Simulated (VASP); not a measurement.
HfSi2N2: single point with PBE

HfSi2N2:

```xyz
10
Lattice="2.9028 0.0000 0.0000 0.0000 5.0279 0.0000 0.0000 0.0000 10.3365" Properties=species:S:1:pos:R:3 pbc="T T T"
Hf    2.9028    0.0000   10.3365
Hf    1.4514    2.5139   10.3365
Si    1.4514    0.8380    7.7139
Si    2.9028    3.3519    7.7139
Si    0.0000    1.6760    2.6226
Si    1.4514    4.1899    2.6226
N     1.4514    0.8380    3.2243
N     2.9028    3.3519    3.2243
N     0.0000    1.6760    7.1121
N     1.4514    4.1899    7.1121
```

```
Program             : VASP 6.6.1
Task                : single point
Functional          : PBE
Potentials or basis : VASP PAW PBE potentials, release 64 (Hf_pv, Si, N)
Cutoff              : 600 eV
k mesh              : 8 × 4 × 2
Occupations         : gaussian, width 0.2 eV
Spin                : no spin polarisation
```

| Item | Value |
| --- | --- |
| Pressure | -0.4 GPa |
| Largest force | 0.034 eV/Å |
| Band gap on the k mesh | zero (bands 28 and 29 overlap by 0.39 eV) |

Forces on the atoms (eV/Å):
```
Hf   0.000  0.000  0.000
Hf   0.000  0.000  0.000
Si   0.000  0.002  0.006
Si   0.000  0.002  0.006
Si   0.000 -0.002 -0.006
Si   0.000 -0.002 -0.006
N    0.000  0.011 -0.032
N    0.000  0.011 -0.032
N    0.000 -0.011  0.032
N    0.000 -0.011  0.032
```

Stress tensor (GPa, compression positive):
```
-0.19  0.00  0.00
 0.00 -0.30  0.12
 0.00  0.12 -0.60
```

Levels at points of the mesh, in eV from the Fermi level:
| k point | band 25 | band 26 | band 27 | band 28 | band 29 | band 30 | band 31 | band 32 |
| --- | --- | --- | --- | --- | --- | --- | --- | --- |
| (0.00, 0.00, 0.00) | -1.58 | -1.10 | -0.92 | -0.74 | -0.12 | 1.48 | 1.93 | 1.94 |
| (0.50, 0.00, 0.00) | -1.38 | -1.38 | -0.29 | -0.29 | 0.86 | 0.86 | 0.91 | 0.91 |
| (0.00, 0.50, 0.00) | -0.94 | -0.94 | -0.38 | -0.38 | 0.80 | 0.80 | 2.59 | 2.59 |
| (0.50, 0.50, 0.00) | -1.58 | -1.58 | -0.92 | -0.92 | -0.12 | -0.12 | 1.48 | 1.48 |
| (0.00, 0.00, 0.50) | -1.57 | -1.18 | -0.99 | -0.78 | -0.20 | 1.59 | 1.93 | 1.94 |
| (0.50, 0.00, 0.50) | -1.38 | -1.38 | -0.32 | -0.32 | 0.89 | 0.89 | 0.92 | 0.92 |
| (0.00, 0.50, 0.50) | -1.10 | -1.10 | -0.29 | -0.29 | 0.80 | 0.80 | 2.58 | 2.58 |
| (0.50, 0.50, 0.50) | -1.57 | -1.57 | -0.99 | -0.99 | -0.20 | -0.20 | 1.60 | 1.60 |

Wall time 2.8 min on 1 thread of Intel(R) Xeon(R) Processor (Emerald Rapids) (shared host), peak memory 0.39 GiB.

Caveat: spin-orbit coupling is left out, which moves the levels of the heavy elements.
